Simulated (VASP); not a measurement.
Set up this calculation in VASP 6.6.1, as the native input.

```
Task                               : single point
Functional                         : HSE06
Potentials or basis                : VASP PAW PBE potentials, release 64 (Sn_d, Se)
Cutoff                             : 520 eV
k mesh                             : 4 × 4 × 4
Occupations                        : gaussian, width 0.01 eV
Spin                               : no spin polarisation
Dipole correction                  : no
Grid for exact exchange (PRECFOCK) : Normal
Further INCAR settings             : ALGO = Normal; EDIFF = 1e-06; NBANDS = 17
Share of exact exchange            : 0.25
Screening parameter                : 0.2079 1/Å
```

The system is SnSe.

```
Sn Se
1.0
     0.00000    3.54059    3.36398
     3.54059    0.00000    3.36398
     3.54059    3.54059    0.00000
Sn Se
1 1
Direct
  0.00000 0.00000 0.00000
  0.25000 0.25000 0.25000
```

This cell differs from its parent crystal: biaxial xy strain +5.2%.

The input as run:

POSCAR

```
SnSe
1.0
    0.0000000000      3.5405936289      3.3639844455
    3.5405936289      0.0000000000      3.3639844455
    3.5405936289      3.5405936289      0.0000000000
Sn Se
1 1
Direct
    0.0000000000      0.0000000000      0.0000000000
    0.2500000000      0.2500000000      0.2500000000
```

INCAR.step1

```
PREC     = Accurate       # precision mode
ENCUT    = 520            # plane-wave cutoff, eV
EDIFF    = 1E-5           # SCF threshold, eV
ISMEAR   = 0              # smearing method
SIGMA    = 0.01           # smearing width, eV
LREAL    = F              # projectors in reciprocal space
LASPH    = T              # aspherical terms in the spheres
NELM     = 100            # most SCF steps
ALGO     = Normal         # electronic algorithm
ISIF     = 2              # what is computed and relaxed
LWAVE    = T              # write WAVECAR
LCHARG   = F              # write CHGCAR
GGA      = PE             # functional
NBANDS   = 17             # bands
```

INCAR.step2

```
PREC     = Accurate       # precision mode
ENCUT    = 520            # plane-wave cutoff, eV
EDIFF    = 1E-6           # SCF threshold, eV
ISMEAR   = 0              # smearing method
SIGMA    = 0.01           # smearing width, eV
LREAL    = F              # projectors in reciprocal space
LASPH    = T              # aspherical terms in the spheres
NELM     = 100            # most SCF steps
ALGO     = Normal         # electronic algorithm
ISIF     = 2              # what is computed and relaxed
LWAVE    = F              # write WAVECAR
LCHARG   = F              # write CHGCAR
GGA      = PE             # functional
LHFCALC  = T              # exact exchange
HFSCREEN = 0.2079         # screening, 1/A
PRECFOCK = Normal       
ISTART   = 1            
NBANDS   = 17             # bands
```

KPOINTS

```
regular mesh
0
Gamma
  4 4 4
```

Potentials or basis: VASP PAW PBE potentials, release 64 (Sn_d, Se).

Run with:

```sh
$ cat potpaw_PBE.64/Sn_d/POTCAR potpaw_PBE.64/Se/POTCAR > POTCAR
$ cp INCAR.step1 INCAR
$ mpirun -np 1 vasp_std > vasp.out
$ cp INCAR.step2 INCAR
$ mpirun -np 1 vasp_std > vasp.out
```

It gave:

```
Pressure               : -2.8 GPa
Band gap on the k mesh : 0.50 eV (least direct gap 1.19 eV)
```

Caveat: the cell differs from its parent crystal (biaxial xy strain +5.2%); the structure was generated, so it needn't be the stable form of SnSe; the PAW data sets were made with another functional, which shifts forces and pressure a little; spin-orbit coupling is left out, which moves the levels of the heavy elements.

Wall time 18 min on 1 thread of Intel(R) Xeon(R) Platinum 8488C (Sapphire Rapids), with other jobs on the host, peak memory 0.34 GiB.
